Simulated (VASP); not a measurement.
# MgMo (L11 type): single point with PBEsol

The system is MgMo (L11 type).

```
CELL_PARAMETERS angstrom
1.40785 -0.81282 4.87623
0.00000 1.62565 4.87623
-1.40785 -0.81282 4.87623
ATOMIC_POSITIONS crystal
Mg 0.00000 0.00000 0.00000
Mo 0.50000 0.50000 0.50000
```

- Program: VASP 6.6.1
- Task: single point
- Functional: PBEsol
- Potentials or basis: VASP PAW PBE potentials, release 64 (Mg, Mo_sv)
- Cutoff: 520 eV
- k mesh: 6 × 6 × 6
- Occupations: fermi-dirac, width 0.03 eV
- Spin: no spin polarisation

The pressure is 0.7 GPa and the band gap on the k mesh is zero (bands 8 and 9 overlap by 1.12 eV).

Stress tensor (GPa, compression positive):
```
 1.26  0.00  0.00
 0.00  1.26  0.00
 0.00  0.00 -0.50
```

Levels at points of the mesh, in eV from the Fermi level:
| k point | band 6 | band 7 | band 8 | band 9 | band 10 | band 11 |
| --- | --- | --- | --- | --- | --- | --- |
| (0.00, 0.00, 0.00) | -3.77 | -0.81 | -0.30 | -0.30 | 2.15 | 2.15 |
| (0.50, 0.00, 0.00) | -3.27 | -1.51 | -0.13 | 1.12 | 3.86 | 4.26 |
| (0.50, 0.50, 0.00) | -3.41 | -0.66 | -0.62 | 1.18 | 2.28 | 4.26 |
| (0.50, 0.50, 0.50) | -5.43 | -2.18 | -0.29 | -0.29 | 2.19 | 2.19 |

Run time: 31 s on 1 thread of Intel Xeon 8481C, on a shared host, peak memory 0.24 GiB.

Caveat: the k points lie up to 0.44 Å⁻¹ apart, too coarse for converged energies and pressures of a metal; the PAW data sets were made with another functional, which shifts forces and pressure a little.
